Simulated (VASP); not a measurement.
Input of a VASP 6.6.1 run:

INCAR

```
  ALGO = Normal
  EDIFF = 1E-7
  ENCUT = 520
  GGA = PE
  ISIF = 2
  ISMEAR = 0
  IVDW = 12
  LASPH = T
  LCHARG = F
  LREAL = F
  LWAVE = F
  NBANDS = 24
  NELM = 100
  PREC = Accurate
  SIGMA = 0.1
```

File KPOINTS:

```
k-points
0
Gamma
  3 3 3
```

Contents of POSCAR:

```
YZr2
1.0
    3.1340725200      1.8094576100      4.4263996900
   -3.1340725200      1.8094576100      4.4263996900
    0.0000000000     -3.6189152200      4.4263996900
Y Zr
1 2
Direct
    0.0893427100      0.0893427100      0.0893427100
    0.6666666700      0.6666666700      0.6666666700
    0.3333333300      0.3333333300      0.3333333300
```

Potentials or basis: VASP PAW PBE potentials, release 64 (Y_sv, Zr_sv).

The run is started by

```console
$ cat potpaw_PBE.64/Y_sv/POTCAR potpaw_PBE.64/Zr_sv/POTCAR > POTCAR
$ mpirun -np 1 vasp_std > vasp.out
```

Q: What does it give for the pressure?

A: -10.6 GPa.

Q: What does it give for the band gap on the k mesh?

A: Zero (an odd number of electrons rules out a gap without spin polarisation).

Forces on the atoms (eV/Å):
```
Y    0.000  0.000 -0.770
Zr   0.000  0.000 -0.250
Zr   0.000  0.000  1.020
```

Caveat: the k points lie up to 0.42 Å⁻¹ apart, too coarse for converged energies and pressures of a metal; forces of over 1 eV/Å act on the atoms, so gaps and moduli don't describe the material at rest.

The PBE+D3(BJ) single point behind this (3 atoms in its input) took 22 s on one MPI rank of Intel Xeon 6975P-C (Granite Rapids). The host was shared, so the time is rough.
